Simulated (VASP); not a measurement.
A run of VASP 6.6.1 is set up as follows.

INCAR

```
SYSTEM = BaF2
  PREC = Accurate
  ENCUT = 600
  EDIFF = 1E-6
  ISMEAR = 0
  SIGMA = 0.01
  LREAL = .FALSE.
  LASPH = .TRUE.
  NELM = 120
  ALGO = Normal
  ISIF = 2
  LWAVE = .FALSE.
  LCHARG = .FALSE.
  GGA = PE
  NBANDS = 19
  GGA_COMPAT = .FALSE.
```

The input KPOINTS:

```
Automatic mesh
0
G
  4 4 4
  0 0 0
```

File POSCAR:

```
BaF2
1.0
    0.0000000000      3.2210503226      3.2210503226
    3.2210503226      0.0000000000      3.2210503226
    3.2210503226      3.2210503226      0.0000000000
Ba F
1 2
Direct
    0.0000000000      0.0000000000      0.0000000000
    0.2500000000      0.2500000000      0.2500000000
    0.7500000000      0.7500000000      0.7500000000
```

Potentials or basis: VASP PAW PBE potentials, release 64 (Ba_sv, F).

The run is started by

```console
$ cat potpaw_PBE.64/Ba_sv/POTCAR potpaw_PBE.64/F/POTCAR > POTCAR
$ mpirun -np 1 vasp_std > vasp.out
```

**Question.** What does it give for the pressure?

**Answer.** -3.5 GPa.

**Question.** Estimate the band gap on the k mesh.

**Answer.** 6.27 eV (least direct gap 6.30 eV).

Caveat: the k points lie up to 0.42 Å⁻¹ apart; the cell differs from its parent crystal (strain +4.0%); spin-orbit coupling is left out, which moves the levels of the heavy elements. A k mesh can miss the band edges.

The PBE single point behind this (3 atoms in its input) took 17 s (wall time) on one MPI rank of Intel Xeon 6975P-C (Granite Rapids). The host was shared, so the time is rough.
